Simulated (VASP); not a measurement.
**BaCaF2: single point with PBE**

Crystal: BaCaF2.

```
Ba F Ca
1.0
     0.01212    3.46251    3.44870
     3.47862    0.00812    3.45270
     3.48496    3.47284    0.00179
Ba F Ca
1 2 1
Direct
  0.98795 0.00926 0.02518
  0.21233 0.32553 0.24398
  0.84099 0.65443 0.73743
  0.55597 0.47906 0.50491
```

* Program: VASP 6.6.1
* Task: single point
* Functional: PBE
* Potentials or basis: VASP PAW PBE potentials, release 64 (Ba_sv, F, Ca_sv)
* Cutoff: 520 eV
* k mesh: 4 × 4 × 4
* Occupations: methfessel-paxton, width 0.15 eV
* Spin: no spin polarisation

The pressure is 3.3 GPa and the largest force is 0.864 eV/Å. The band gap on the k mesh is zero (bands 17 and 18 overlap by 1.10 eV).

Forces in eV/Å, atoms in the order of the input:
```
Ba  -0.629  0.562  0.183
F    0.415 -0.534 -0.118
F   -0.294  0.156  0.038
Ca   0.509 -0.184 -0.103
```

Stress tensor (GPa, compression positive):
```
 5.30 -1.75  2.79
-1.75  3.63 -3.37
 2.79 -3.37  1.05
```

Levels at points of the mesh, in eV from the Fermi level:
```
           k point  band 15  band 16  band 17  band 18  band 19  band 20
(0.00, 0.00, 0.00)    -6.15    -6.05    -1.88    -0.45    -0.40     1.44
(0.50, 0.00, 0.00)    -6.22    -6.13     0.65     0.89     1.45     1.62
(0.00, 0.50, 0.00)    -6.38    -6.29     0.02     0.96     1.30     1.39
(0.50, 0.50, 0.00)    -6.25    -6.18    -0.37     0.08     0.26     1.01
(0.00, 0.00, 0.50)    -6.38    -6.31     0.38     0.93     1.14     1.65
(0.50, 0.00, 0.50)    -6.27    -6.20    -0.62     0.21     0.29     1.21
(0.00, 0.50, 0.50)    -6.40    -6.10    -0.84     0.29     0.30     1.49
(0.50, 0.50, 0.50)    -6.40    -6.20     0.42     0.75     1.30     1.69
```

It took 63 s on 1 thread of Intel Xeon 8481C, with other jobs on the host, peak memory 0.26 GiB.

Caveat: the k points lie up to 0.39 Å⁻¹ apart, too coarse for converged energies and pressures of a metal; spin-orbit coupling is left out, which moves the levels of the heavy elements.
